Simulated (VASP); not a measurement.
Wanted: the native input for a VASP 6.6.1 run.

- Task: single point
- Functional: r2SCAN
- Potentials or basis: VASP PAW PBE potentials, release 64 (Zn, Sn_d, P)
- Cutoff: 550 eV
- k mesh: 6 × 6 × 6
- Occupations: gaussian, width 0.01 eV
- Spin: no spin polarisation
- Dipole correction: no
- Further INCAR settings: ALGO = Normal; EDIFF = 1e-06; NBANDS = 46

The system is ZnSnP2.

```
Zn Sn P
1.0
    -2.82521    2.82521    5.66357
     2.82521   -2.82521    5.66357
     2.82521    2.82521   -5.66357
Zn Sn P
2 2 4
Direct
  0.75000 0.25000 0.50000
  0.00000 0.00000 0.00000
  0.25000 0.75000 0.50000
  0.50000 0.50000 0.00000
  0.37500 0.35326 0.47826
  0.64674 0.12500 0.02174
  0.10326 0.62500 0.97826
  0.87500 0.89674 0.52174
```

One way to write it, as run:

POSCAR

```
ZnSnP2
1.0
   -2.8252090213      2.8252090213      5.6635693182
    2.8252090213     -2.8252090213      5.6635693182
    2.8252090213      2.8252090213     -5.6635693182
Zn Sn P
2 2 4
Direct
    0.7500000000      0.2500000000      0.5000000000
    0.0000000000      0.0000000000      0.0000000000
    0.2500000000      0.7500000000      0.5000000000
    0.5000000000      0.5000000000      0.0000000000
    0.3750000000      0.3532624373      0.4782624373
    0.6467375627      0.1250000000      0.0217375627
    0.1032624373      0.6250000000      0.9782624373
    0.8750000000      0.8967375627      0.5217375627
```

INCAR.step1

```
PREC = Accurate ; ENCUT = 550
ISMEAR = 0 ; SIGMA = 0.01
LREAL = F ; LASPH = T
NELM = 120 ; NBANDS = 46
GGA = PE ; ALGO = Normal
EDIFF = 1E-5 ; LWAVE = T
LCHARG = F ; GGA_COMPAT = F
```

INCAR.step2

```
PREC = Accurate ; ENCUT = 550
EDIFF = 1E-6 ; ISMEAR = 0
SIGMA = 0.01 ; LREAL = F
LASPH = T ; NELM = 120
ALGO = Normal ; ISIF = 2
LWAVE = F ; LCHARG = F
METAGGA = R2SCAN ; LMIXTAU = T
NBANDS = 46 ; ISTART = 1
GGA_COMPAT = F
```

KPOINTS

```
Automatic mesh
0
Gamma
  6 6 6
```

Potentials or basis: VASP PAW PBE potentials, release 64 (Zn, Sn_d, P).

The run is started by

```console
$ cat potpaw_PBE.64/Zn/POTCAR potpaw_PBE.64/Sn_d/POTCAR potpaw_PBE.64/P/POTCAR > POTCAR
$ cp INCAR.step1 INCAR
$ mpirun -np 1 vasp_std > vasp.out
$ cp INCAR.step2 INCAR
$ mpirun -np 1 vasp_std > vasp.out
```

It gave:

The pressure is -0.1 GPa, the largest force is 0.018 eV/Å and the band gap on the k mesh is 1.25 eV.

Caveat: the PAW data sets were made with another functional, which shifts forces and pressure a little; spin-orbit coupling is left out, which moves the levels of the heavy elements.

Run time: 60 min on 1 thread of Oxide Virtual Turin-like Processor, with other jobs on the host, peak memory 0.53 GiB.
